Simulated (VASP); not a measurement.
# CaSe (R3m) in VASP: further runs

Runs on CaSe. Level: LDA. Tasks: single point.

Everything below comes from runs of VASP 6.6.1. Logs are shortened: lines on timing, memory, paths and dates and some standing lists are left out, and cuts for length are marked.

### Step 1. The cell of the first run

It takes space group R3m (No. 160, trigonal). Conventional cell: a = 4.667 Å, b = 4.667 Å, c = 11.432 Å, α = 90.00°, β = 90.00°, γ = 120.00°. Within 3.1 Å of Ca (site symmetry 3m) lie 4 Se at 2.36 to 3.06 Å. Within 3.1 Å of Se (site symmetry 3m) lie 4 Ca at 2.36 to 3.06 Å.

### Step 2. Single point, LDA

File INCAR:

```
  PREC = Accurate
  ENCUT = 520
  EDIFF = 1E-6
  ISMEAR = 0
  SIGMA = 0.05
  LREAL = False
  LASPH = True
  NELM = 60
  ALGO = Normal
  ISIF = 2
  LWAVE = False
  LCHARG = True
  LELF = True
  LVHAR = True
  NBANDS = 15
```

File KPOINTS:

```
Automatic mesh
0
Gamma
  6 6 6
```

File POSCAR:

```
CaSe
1.0
    0.0000000000      3.3000000000      3.3000000000
    3.3000000000      0.0000000000      3.3000000000
    3.3000000000      3.3000000000      0.0000000000
Ca Se
1 1
Direct
    0.0000000000      0.0000000000      0.0000000000
    0.6187840297      0.7937386568      0.7937386568
```

Potentials or basis: VASP PAW LDA potentials, release 64 (Ca_sv, Se).

On the command line:

```
cat potpaw_LDA.64/Ca_sv/POTCAR potpaw_LDA.64/Se/POTCAR > POTCAR
mpirun -np 1 vasp_std > vasp.out
```

OUTCAR:

```text
PREC = Accurate
   ENCUT = 520
   EDIFF = 1E-6
   ISMEAR = 0
   LREAL = False
   LASPH = True
   NELM = 60
   ISIF = 2

 ion  position               nearest neighbor table
   1  0.000  0.000  0.000-   2 2.36
   2  0.619  0.794  0.794-   1 2.36

  LATTYP: Found a face centered cubic cell.
 ALAT       =     6.6000000000

  Lattice vectors:

 A1 = (   0.0000000000,   3.3000000000,   3.3000000000)
 A2 = (   3.3000000000,   0.0000000000,   3.3000000000)
 A3 = (   3.3000000000,   3.3000000000,   0.0000000000)

Analysis of symmetry for initial positions (statically):
=====================================================================
 Subroutine PRICEL returns:
 Original cell was already a primitive cell.

 Routine SETGRP: Setting up the symmetry group for a
 face centered cubic supercell.

 Subroutine GETGRP returns: Found  6 space group operations
 (whereof  6 operations were pure point group operations)
 out of a pool of 48 trial point group operations.

The static configuration has the point symmetry C_3v.

Analysis of symmetry for dynamics (positions and initial velocities):
=====================================================================
 Subroutine PRICEL returns:
 Original cell was already a primitive cell.

 Routine SETGRP: Setting up the symmetry group for a
 face centered cubic supercell.

 Subroutine GETGRP returns: Found  6 space group operations
 (whereof  6 operations were pure point group operations)
 out of a pool of 48 trial point group operations.

The dynamic configuration has the point symmetry C_3v.

 Subroutine INISYM returns: Found  6 space group operations
 (whereof  6 operations are pure point group operations),
 and found     1 'primitive' translations

----------------------------------------------------------------------------------------

                                     Primitive cell

  volume of cell :      71.8740

  direct lattice vectors                    reciprocal lattice vectors
     0.000000000  3.300000000  3.300000000    -0.151515152  0.151515152  0.151515152
     3.300000000  0.000000000  3.300000000     0.151515152 -0.151515152  0.151515152
     3.300000000  3.300000000  0.000000000     0.151515152  0.151515152 -0.151515152

  length of vectors
     4.666904756  4.666904756  4.666904756     0.262431941  0.262431941  0.262431941

  position of ions in fractional coordinates (direct lattice)
     0.000000000  0.000000000  0.000000000
     0.618784030  0.793738657  0.793738657

  ion indices of the primitive-cell ions
   primitive index   ion index
                 1           1
                 2           2

----------------------------------------------------------------------------------------

 KPOINTS: Automatic mesh

Automatic generation of k-mesh.
 Grid dimensions read from file:
 generate k-points for:    6    6    6

 Generating k-lattice:

  Cartesian coordinates                     Fractional coordinates (reciprocal lattice)
    -0.025252525  0.025252525  0.025252525     0.166666667  0.000000000  0.000000000
     0.025252525 -0.025252525  0.025252525     0.000000000  0.166666667  0.000000000
     0.025252525  0.025252525 -0.025252525     0.000000000  0.000000000  0.166666667

  Length of vectors
     0.043738657  0.043738657  0.043738657

  Shift w.r.t. Gamma in fractional coordinates (k-lattice)
     0.000000000  0.000000000  0.000000000

 Subroutine IBZKPT returns following result:
 ===========================================

 Found     32 irreducible k-points:

 Following reciprocal coordinates:
            Coordinates               Weight
  0.000000  0.000000  0.000000      1.000000
  0.166667  0.000000  0.000000      2.000000
  0.000000  0.166667  0.000000      6.000000
  0.333333  0.000000  0.000000      2.000000
  0.000000  0.333333  0.000000      6.000000
  0.500000  0.000000  0.000000      1.000000
[... 16 lines left out ...]
  0.333333  0.000000  0.500000      6.000000
 -0.333333  0.333333  0.000000      6.000000
 [... further k-points ...]
   k-points           NKPTS =     32   k-points in BZ     NKDIM =     32   number of bands    NBANDS=     15
   number of dos      NEDOS =    301   number of ions     NIONS =      2
   total plane-waves  NPLWV =  46656
   dimension x,y,z NGX =    36 NGY =   36 NGZ =   36
   dimension x,y,z NGXF=    72 NGYF=   72 NGZF=   72
   ions per type =               1   1
   NGX,Y,Z   is equivalent  to a cutoff of  12.82, 12.82, 12.82 a.u.
   NGXF,Y,Z  is equivalent  to a cutoff of  25.65, 25.65, 25.65 a.u.
 SYSTEM =  unknown system
   PREC   = accura    normal or accurate (medium, high low for compatibility)
   ISTART =      0    job   : 0-new  1-cont  2-samecut
   ICHARG =      2    charge: 1-file 2-atom 10-const
   ISPIN  =      1    spin polarized calculation?
   LNONCOLLINEAR =      F non collinear calculations
   LSORBIT =      F    spin-orbit coupling
   LASPH  =      T    aspherical Exc in radial PAW
   ENCUT  =  520.0 eV  38.22 Ry    6.18 a.u.   8.68  8.68  8.68*2*pi/ulx,y,z
   NELM   =     60;   NELMIN=  2; NELMDL= -5     # of ELM steps
   EDIFF  = 0.1E-05   stopping-criterion for ELM
   LREAL  =      F    real-space projection
   EDIFFG = 0.1E-04   stopping-criterion for IOM
   NSW    =      0    number of steps for IOM
   IBRION =     -1    ionic relax: 0-MD 1-quasi-New 2-CG
   NFREE  =      0    steps in history (QN), initial steepest desc. (CG)
   ISIF   =      2    stress and relaxation
   ISYM   =      2    0-nonsym 1-usesym 2-fastsym
   POTIM  = 0.5000    time-step for ionic-motion
   TEBEG  =    0.0;   TEEND  =   0.0 temperature during run
   PSTRESS=    0.0 pullay stress
   NELECT =      16.0000    total number of electrons
   NUPDOWN=      -1.0000    fix difference up-down
   EMIN   =  10.00;   EMAX   =-10.00  energy-range for DOS
   EFERMI =   0.00;   METHOD = LEGACY
   ISMEAR =     0;   SIGMA  =   0.05  broadening in eV -4-tet -1-fermi 0-gaus
   EFERMI_NEDOS =   21; number of points for ismear=-14 and -15
   IALGO  =     38    algorithm
   IMIX   =      4    mixing-type and parameters
     AMIX     =   0.40;   BMIX     =  1.00
     AMIX_MAG =   1.60;   BMIX_MAG =  1.00
  volume/ion in A,a.u.               =      35.94       242.51
  Fermi-wavevector in a.u.,A,eV,Ry     =   0.992181  1.874950 13.393889  0.984423
  Thomas-Fermi vector in A             =   2.123975
   LORBIT       =      0    0 simple, 1 ext, 2 COOP (PROOUT), +10 PAW based schemes
   GGA     = CA    functional components
   LHFCALC =     F    Hartree Fock is set to
   AEXX    =    0.0000 exact exchange contribution
   IVDW    =     0    specifies the selected vdW correction
   LEPSILON=     F    determine dielectric tensor
   LRPA    =     F    only Hartree local field effects (RPA)
 non-spin polarized calculation
 Gauss-broadening in eV      SIGMA  =   0.05
  energy-cutoff  :      520.00
  volume of cell :       71.87
 maximum number of plane-waves:      1964
   NGX = 17   NGY = 17   NGZ = 17

 number of electron      16.0000002 magnetization

 Free energy of the ion-electron system (eV)
  ---------------------------------------------------
  ext. energy  EPLUGINS =         0.00000000
  ---------------------------------------------------
  free energy    TOTEN  =        -9.01959000 eV

  energy without entropy =       -9.01959000  energy(sigma->0) =       -9.01959000

 E-fermi :  -0.0506     XC(G=0):  -7.9160

 val. band max:       -0.2560869543   @ k =   0.5000   0.0000   0.0000
 cond. band min:       2.2486864292   @ k =   0.0000   0.0000   0.0000
 fundamental gap:      2.5047733835
 Fermi energy:        -0.0506321547

 k-point     1 :       0.0000    0.0000    0.0000
  band No.  band energies     occupation
      1     -39.0630      2.00000
      2     -20.5160      2.00000
      3     -20.3822      2.00000
      4     -20.3822      2.00000
      5     -10.8901      2.00000
      6      -0.7724      2.00000
      7      -0.5677      2.00000
      8      -0.5677      2.00000
      9       2.2487      0.00000
     10       4.6916      0.00000
     11       4.6916      0.00000
     12       6.3320      0.00000
     13       6.3320      0.00000
     14       7.1544      0.00000
     15       8.6882      0.00000

 k-point     2 :       0.1667    0.0000    0.0000
  band No.  band energies     occupation
      1     -39.0624      2.00000
      2     -20.5347      2.00000
      3     -20.3841      2.00000
      4     -20.3841      2.00000
      5     -10.7963      2.00000
      6      -1.1274      2.00000
      7      -0.4885      2.00000
      8      -0.4885      2.00000
      9       2.8768      0.00000
     10       4.4320      0.00000
     11       4.4320      0.00000
     12       6.0544      0.00000
     13       6.4110      0.00000
     14       6.4110      0.00000
     15       8.7016      0.00000

 k-point     3 :       0.0000    0.1667    0.0000
  band No.  band energies     occupation
      1     -39.0626      2.00000
      2     -20.5213      2.00000
      3     -20.3894      2.00000
      4     -20.3831      2.00000
      5     -10.8280      2.00000
      6      -1.0345      2.00000
      7      -0.6896      2.00000
      8      -0.6098      2.00000
      9       2.9683      0.00000
     10       4.6083      0.00000
     11       4.6776      0.00000
     12       6.0391      0.00000
     13       6.5962      0.00000
     14       6.9384      0.00000
     15       7.7523      0.00000
[... 343 lines left out ...]
 k-point    23 :       0.3333    0.0000    0.5000
  band No.  band energies     occupation
      1     -39.0607      2.00000
      2     -20.5561      2.00000
      3     -20.4058      2.00000
      4     -20.3935      2.00000
      5     -10.5445      2.00000
      6      -1.6757      2.00000
      7      -0.8743      2.00000
      8      -0.5268      2.00000
      9       2.9993      0.00000
     10       4.6346      0.00000
     11       5.1295      0.00000
     12       5.6631      0.00000
     13       5.7414      0.00000
     14       6.6097      0.00000
     15       7.9164      0.00000

 k-point    24 :      -0.3333    0.3333    0.0000
  band No.  band energies     occupation
      1     -39.0605      2.00000
      2     -20.5689      2.00000
      3     -20.4040      2.00000
      4     -20.3915      2.00000
      5     -10.5115      2.00000
      6      -1.3509      2.00000
      7      -1.1522      2.00000
      8      -0.4779      2.00000
      9       3.0329      0.00000
     10       4.4227      0.00000
     11       4.7770      0.00000
     12       5.6087      0.00000
     13       5.7685      0.00000
     14       6.8350      0.00000
     15       7.9691      0.00000

 [... further k-points ...]

------------------------ aborting loop because EDIFF is reached ----------------------------------------

  FORCE on cell =-STRESS in cart. coord.  units (eV):
  Direction    XX          YY          ZZ          XY          YZ          ZX
  --------------------------------------------------------------------------------------
  -------------------------------------------------------------------------------------
  Total        0.9017128      0.9017128      0.9017128     -2.7497375      2.7497375     -2.7497375
  in kB       20.1005061     20.1005061     20.1005061    -61.2957001     61.2957001    -61.2957001
  external PRESSURE =      20.1005061 kB  Pullay stress =       0.0000000 kB

 VOLUME and BASIS-vectors are now :
 -----------------------------------------------------------------------------
  energy-cutoff  :      520.00
  volume of cell :       71.87
      direct lattice vectors                 reciprocal lattice vectors
     0.000000000  3.300000000  3.300000000    -0.151515152  0.151515152  0.151515152
     3.300000000  0.000000000  3.300000000     0.151515152 -0.151515152  0.151515152
     3.300000000  3.300000000  0.000000000     0.151515152  0.151515152 -0.151515152

 POSITION                                       TOTAL-FORCE (eV/Angst)
 -----------------------------------------------------------------------------------
      0.00000      0.00000      0.00000         2.429327     -2.429327     -2.429327
      5.23868      4.66132      4.66132        -2.429327      2.429327      2.429327
 -----------------------------------------------------------------------------------
    total drift:                               -0.000046      0.000046      0.000046

  FREE ENERGIE OF THE ION-ELECTRON SYSTEM (eV)
  ---------------------------------------------------
  free  energy   TOTEN  =        -9.0195899993 eV

  energy  without entropy=       -9.0195899993  energy(sigma->0) =       -9.01959000
```

Run time: 31 s. Hardware: 1 thread of Intel Xeon 6975P-C, shared host; peak memory 0.19 GiB.

What came out:

```
Free energy            : -9.0196 eV
Pressure               : 2.0 GPa
Largest force          : 4.208 eV/Å
Band gap on the k mesh : 2.50 eV, indirect (least direct gap 2.82 eV)
```

Forces in eV/Å, atoms in the order of the input:
```
Ca   2.429 -2.429 -2.429
Se  -2.429  2.429  2.429
```

Caveat: the cell differs from its parent crystal (all Se atoms moved +0.500 Å, as atom 2 towards its neighbour atom 1 (Ca) at 2.858 Å); forces of over 1 eV/Å act on the atoms, so gaps and moduli don't describe the material at rest. A k mesh can miss the band edges.

(Continued in part 2 of 2.)
